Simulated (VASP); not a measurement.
A run of VASP 6.6.1:

File INCAR:

```
SYSTEM = CoO
PREC     = Accurate       ! precision mode
ENCUT    = 600            ! plane-wave cutoff, eV
EDIFF    = 1E-6           ! SCF threshold, eV
ISMEAR   = -1             ! smearing method
SIGMA    = 0.1            ! smearing width, eV
LREAL    = .FALSE.        ! projectors in reciprocal space
LASPH    = .TRUE.         ! aspherical terms in the spheres
NELM     = 200            ! most SCF steps
ALGO     = Normal         ! electronic algorithm
ISIF     = 2              ! what is computed and relaxed
LWAVE    = .FALSE.        ! write WAVECAR
LCHARG   = .TRUE.         ! write CHGCAR
ISPIN    = 2              ! spin polarisation
MAGMOM   = 1.8 0          ! initial moments
LORBIT   = 11             ! projections on sites
LMAXMIX  = 4              ! l up to which the mixer works
GGA      = PE             ! functional
LELF     = .TRUE.         ! ELF
LVHAR    = .TRUE.       
NBANDS   = 18             ! bands
GGA_COMPAT= .FALSE.
```

The input KPOINTS:

```
Automatic mesh
0
G
  9 9 9
  0 0 0
```

The input POSCAR:

```
CoO
1.0
    1.5054695400      0.8691832500      2.4399269100
   -1.5054695400      0.8691832500      2.4399269100
    0.0000000000     -1.7383664900      2.4399269100
Co O
1 1
Direct
    0.0000000000      0.0000000000      0.0000000000
    0.4999999984      0.4999999984      0.5000000012
```

Potentials or basis: VASP PAW PBE potentials, release 64 (Co, O).

Run with:

```bash
$ cat potpaw_PBE.64/Co/POTCAR potpaw_PBE.64/O/POTCAR > POTCAR
$ mpirun -np 1 vasp_std > vasp.out
```

Hardware: 1 thread of Intel Xeon 8481C, on a shared host.

Problem. How long does it take, and how much memory?

Solution. Run time: 84 s on 1 thread of Intel Xeon 8481C, with other jobs on the host, peak memory 0.19 GiB. Counts: scf iterations 16, k points 85.
